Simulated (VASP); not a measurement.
# AlP2 (I4/mmm) in VASP: single point with PBE

Aim: the single point of AlP2 with PBE.

Program: VASP 6.6.1. These are calculated values, not measurements. Logs are shortened: lines on timing, memory, paths and dates and some standing lists are left out, and cuts for length are marked.

## (1) The cell of the first run

It takes space group I4/mmm (No. 139, tetragonal). Conventional cell: a = 3.320 Å, b = 3.320 Å, c = 10.274 Å, α = 90.00°, β = 90.00°, γ = 90.00°. Al (site symmetry 4/mmm) has 8 P at 2.60 Å and 4 Al at 3.32 Å within 3.4 Å. Within 2.9 Å of P (site symmetry 4mm) lie 1 P at 2.22 Å and 4 Al at 2.60 Å.

## (2) Single point, PBE

INCAR

```
PREC     = Accurate       # precision mode
ENCUT    = 500            # plane-wave cutoff, eV
EDIFF    = 1E-6           # SCF threshold, eV
ISMEAR   = 0              # smearing method
SIGMA    = 0.1            # smearing width, eV
LREAL    = F              # projectors in reciprocal space
LASPH    = T              # aspherical terms in the spheres
NELM     = 120            # most SCF steps
ALGO     = Normal         # electronic algorithm
ISIF     = 2              # what is computed and relaxed
LWAVE    = F              # write WAVECAR
LCHARG   = T              # write CHGCAR
GGA      = PE             # functional
LELF     = T              # ELF
LVHAR    = T            
NBANDS   = 14             # bands
GGA_COMPAT= F
```

KPOINTS

```
Automatic mesh
0
Gamma
  6 6 6
```

POSCAR

```
AlP2
1.0
   -1.6602321061      1.6602321061      5.1371677087
    1.6602321061     -1.6602321061      5.1371677087
    1.6602321061      1.6602321061     -5.1371677087
Al P
1 2
Direct
    0.0000000000      0.0000000000      0.0000000000
    0.6078155843      0.6078155843      0.0000000000
    0.3921844157      0.3921844157      0.0000000000
```

Potentials or basis: VASP PAW PBE potentials, release 64 (Al, P).

Command:

```bash
cat potpaw_PBE.64/Al/POTCAR potpaw_PBE.64/P/POTCAR > POTCAR
mpirun -np 1 vasp_std > vasp.out
```

OUTCAR:

```text
PREC = Accurate
   ENCUT = 500
   EDIFF = 1E-6
   ISMEAR = 0
   LREAL = F
   LASPH = T
   NELM = 120
   ISIF = 2
   GGA = PE

 ion  position               nearest neighbor table
   1  0.000  0.000  0.000-   2 2.60   2 2.60   2 2.60   3 2.60   2 2.60   3 2.60   3 2.60   3 2.60

   2  0.608  0.608  0.000-   3 2.22   1 2.60   1 2.60   1 2.60   1 2.60
   3  0.392  0.392  0.000-   2 2.22   1 2.60   1 2.60   1 2.60   1 2.60

  LATTYP: Found a body centered tetragonal cell.
 ALAT       =     3.3204642122
 C/A-ratio  =     3.0942466959

  Lattice vectors:

 A1 = (  -1.6602321061,   1.6602321061,   5.1371677087)
 A2 = (   1.6602321061,  -1.6602321061,   5.1371677087)
 A3 = (   1.6602321061,   1.6602321061,  -5.1371677087)

Analysis of symmetry for initial positions (statically):
=====================================================================
 Subroutine PRICEL returns:
 Original cell was already a primitive cell.

 Routine SETGRP: Setting up the symmetry group for a
 body centered tetragonal supercell.

 Subroutine GETGRP returns: Found 16 space group operations
 (whereof 16 operations were pure point group operations)
 out of a pool of 16 trial point group operations.

The static configuration has the point symmetry D_4h.

Analysis of symmetry for dynamics (positions and initial velocities):
=====================================================================
 Subroutine PRICEL returns:
 Original cell was already a primitive cell.

 Routine SETGRP: Setting up the symmetry group for a
 body centered tetragonal supercell.

 Subroutine GETGRP returns: Found 16 space group operations
 (whereof 16 operations were pure point group operations)
 out of a pool of 16 trial point group operations.

The dynamic configuration has the point symmetry D_4h.

 Subroutine INISYM returns: Found 16 space group operations
 (whereof 16 operations are pure point group operations),
 and found     1 'primitive' translations

----------------------------------------------------------------------------------------

                                     Primitive cell

  volume of cell :      56.6398

  direct lattice vectors                    reciprocal lattice vectors
    -1.660232106  1.660232106  5.137167709     0.000000000  0.301162710  0.097329896
     1.660232106 -1.660232106  5.137167709     0.301162710  0.000000000  0.097329896
     1.660232106  1.660232106 -5.137167709     0.301162710  0.301162710  0.000000000

  length of vectors
[... 91 lines left out ...]
   ISYM   =      2    0-nonsym 1-usesym 2-fastsym
   POTIM  = 0.5000    time-step for ionic-motion
   TEBEG  =    0.0;   TEEND  =   0.0 temperature during run
   PSTRESS=    0.0 pullay stress
   NELECT =      13.0000    total number of electrons
   NUPDOWN=      -1.0000    fix difference up-down
   EMIN   =  10.00;   EMAX   =-10.00  energy-range for DOS
   EFERMI =   0.00;   METHOD = LEGACY
   ISMEAR =     0;   SIGMA  =   0.10  broadening in eV -4-tet -1-fermi 0-gaus
   EFERMI_NEDOS =   21; number of points for ismear=-14 and -15
   IALGO  =     38    algorithm
   IMIX   =      4    mixing-type and parameters
     AMIX     =   0.40;   BMIX     =  1.00
     AMIX_MAG =   1.60;   BMIX_MAG =  1.00
  volume/ion in A,a.u.               =      18.88       127.41
  Fermi-wavevector in a.u.,A,eV,Ry     =   1.002341  1.894150 13.669603  1.004687
  Thomas-Fermi vector in A             =   2.134822
   LORBIT       =      0    0 simple, 1 ext, 2 COOP (PROOUT), +10 PAW based schemes
   GGA     = PE    functional components
   LHFCALC =     F    Hartree Fock is set to
   AEXX    =    0.0000 exact exchange contribution
   IVDW    =     0    specifies the selected vdW correction
   LEPSILON=     F    determine dielectric tensor
   LRPA    =     F    only Hartree local field effects (RPA)
 non-spin polarized calculation
 Gauss-broadening in eV      SIGMA  =   0.10
  energy-cutoff  :      500.00
  volume of cell :       56.64
 maximum number of plane-waves:      1456
 NGX is ok and might be reduce to    42

 number of electron      13.0000001 magnetization

 Free energy of the ion-electron system (eV)
  ---------------------------------------------------
  ext. energy  EPLUGINS =         0.00000000
  ---------------------------------------------------
  free energy    TOTEN  =       -14.24517815 eV

  energy without entropy =      -14.24097489  energy(sigma->0) =      -14.24307652

 E-fermi :   6.1753     XC(G=0):  -9.7367

 val. band max:        6.1458235245   @ k =  -0.3333   0.5000   0.3333
 cond. band min:       6.2108080486   @ k =   0.5000   0.5000   0.3333
 fundamental gap:      0.0649845240
 Fermi energy:         6.1752836213

 k-point     1 :       0.0000    0.0000    0.0000
  band No.  band energies     occupation
      1      -8.2403      2.00000
      2      -3.0468      2.00000
      3       0.8714      2.00000
      4       4.1150      2.00000
      5       4.1150      2.00000
      6       6.5379      0.00000
      7       7.3236      0.00000
      8       7.3236      0.00000
      9       8.9136      0.00000
     10       8.9467      0.00000
     11      13.0574      0.00000
     12      13.7038      0.00000
     13      15.5668      0.00000
     14      15.8925      0.00000
[... 377 lines left out ...]
      1      -7.8733      2.00000
      2      -3.3793      2.00000
      3       1.7195      2.00000
      4       2.2734      2.00000
      5       4.2504      2.00000
      6       5.7530      2.00000
      7       7.5777      0.00000
      8       7.8310      0.00000
      9       8.8450      0.00000
     10      10.8211      0.00000
     11      12.6075      0.00000
     12      13.3315      0.00000
     13      13.6452      0.00000
     14      15.1765      0.00000

 [... further k-points ...]
[... 5 lines left out ...]
  --------------------------------------------------------------------------------------
  -------------------------------------------------------------------------------------
  Total       -0.0352601     -0.0352601     -0.0996518      0.0000000      0.0000000      0.0000000
  in kB       -0.9974073     -0.9974073     -2.8188643      0.0000000      0.0000000      0.0000000
  external PRESSURE =      -1.6045597 kB  Pullay stress =       0.0000000 kB

 VOLUME and BASIS-vectors are now :
 -----------------------------------------------------------------------------
  energy-cutoff  :      500.00
  volume of cell :       56.64
      direct lattice vectors                 reciprocal lattice vectors
    -1.660232106  1.660232106  5.137167709     0.000000000  0.301162710  0.097329896
     1.660232106 -1.660232106  5.137167709     0.301162710  0.000000000  0.097329896
     1.660232106  1.660232106 -5.137167709     0.301162710  0.301162710  0.000000000

 POSITION                                       TOTAL-FORCE (eV/Angst)
 -----------------------------------------------------------------------------------
      0.00000      0.00000      0.00000        -0.000000     -0.000000     -0.000000
      0.00000      0.00000      6.24490        -0.000000     -0.000000     -0.088266
      0.00000      0.00000      4.02943         0.000000      0.000000      0.088266
 -----------------------------------------------------------------------------------
    total drift:                                0.000000      0.000000      0.000000

  FREE ENERGIE OF THE ION-ELECTRON SYSTEM (eV)
  ---------------------------------------------------
  free  energy   TOTEN  =       -14.2451781452 eV

  energy  without entropy=      -14.2409748877  energy(sigma->0) =      -14.24307652
```

It took 53 s on 1 thread of Intel Xeon (Emerald Rapids), shared host; peak memory 0.23 GiB.

What came out:

```
Free energy            : -14.2452 eV
Pressure               : -0.2 GPa
Largest force          : 0.088 eV/Å
Band gap on the k mesh : zero (an odd number of electrons rules out a gap without spin polarisation)
```

Forces in eV/Å, atoms in the order of the input:
```
Al   0.000  0.000  0.000
P    0.000  0.000 -0.088
P    0.000  0.000  0.088
```

Stress tensor (GPa, compression positive):
```
-0.10  0.00  0.00
 0.00 -0.10  0.00
 0.00  0.00 -0.28
```

Levels at points of the mesh, in eV from the Fermi level:
```
           k point  band 3  band 4  band 5  band 6  band 7  band 8  band 9  band 10
(0.00, 0.00, 0.00)   -5.30   -2.06   -2.06    0.36    1.15    1.15    2.74     2.77
(0.50, 0.00, 0.00)   -7.97   -4.31   -2.53   -0.98    1.99    2.44    3.28     4.17
(0.50, 0.50, 0.00)   -6.34   -6.13   -3.09   -2.61   -2.04   -1.69    1.28     3.71
(0.50, 0.50, 0.50)   -2.66   -2.24   -2.24    0.07    0.95    1.77    1.77     2.55
```

Caveat: an odd number of electrons without spin polarisation forces a metal; a magnetic or distorted state may lie lower.

The gap in the log of VASP goes by the Fermi energy; the results here count the filled bands.